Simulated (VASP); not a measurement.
Wanted: the native input for a VASP 6.6.1 run.

| Quantity | Value |
| --- | --- |
| Task | single point |
| Functional | LDA |
| Potentials or basis | VASP PAW LDA potentials, release 64 (Cr_pv, N) |
| Cutoff | 600 eV |
| k mesh | 7 × 7 × 4 |
| Occupations | gaussian, width 0.05 eV |
| Spin | no spin polarisation |
| Hubbard terms | Cr d U = 5.0 eV |
| Dipole correction | no |
| Further INCAR settings | ALGO = Normal; EDIFF = 1e-06; NBANDS = 44 |

The structure of CrN lies in POSCAR:

```
CrN
1.0
    3.2467063400      0.0000000000      0.0000000000
   -3.2467063400      5.6234603400      0.0000000000
    0.0000000000      0.0000000000      4.5251137800
Cr N
4 4
Direct
    0.0000000000      0.0000000000      0.0000000000
    0.0000000000      0.0000000000      0.5000000000
    0.0000000000      0.5000000000      0.0000000000
    0.0000000000      0.5000000000      0.5000000000
    0.3333333333      0.3333333333      0.2500000000
    0.6666666667      0.1666666667      0.7500000000
    0.3333333333      0.8333333333      0.2500000000
    0.6666666667      0.6666666667      0.7500000000
```

One way to write it, as run:

INCAR

```
ALGO     = Normal         # electronic algorithm
EDIFF    = 1E-6           # SCF threshold, eV
ENCUT    = 600            # plane-wave cutoff, eV
GGA_COMPAT= False        
ISIF     = 2              # what is computed and relaxed
ISMEAR   = 0              # smearing method
LASPH    = True           # aspherical terms in the spheres
LCHARG   = True           # write CHGCAR
LDAU     = True           # DFT+U
LDAUJ    = 0 0          
LDAUL    = 2 -1           # shell
LDAUPRINT= 1            
LDAUTYPE = 2            
LDAUU    = 5 0            # U, eV
LELF     = True           # ELF
LMAXMIX  = 4              # l up to which the mixer works
LREAL    = False          # projectors in reciprocal space
LVHAR    = True         
LWAVE    = False          # write WAVECAR
NBANDS   = 44             # bands
NELM     = 200            # most SCF steps
PREC     = Accurate       # precision mode
SIGMA    = 0.05           # smearing width, eV
```

KPOINTS

```
k-points
0
Gamma
  7 7 4
```

Potentials or basis: VASP PAW LDA potentials, release 64 (Cr_pv, N).

The run is started by

```bash
$ cat potpaw_LDA.64/Cr_pv/POTCAR potpaw_LDA.64/N/POTCAR > POTCAR
$ mpirun -np 1 vasp_std > vasp.out
```

Results of the run:

```
Pressure               : -42.8 GPa
Largest force          : 0.014 eV/Å
Band gap on the k mesh : zero (bands 34 and 35 overlap by 0.46 eV)
```

Caveat: the stress differs along the axes, from -51 to -28 GPa; the run has no spin polarisation; U without spin polarisation on a metal has little footing.

Wall time 11 min on 1 thread of Oxide Virtual Turin-like Processor (shared host), peak memory 0.26 GiB.
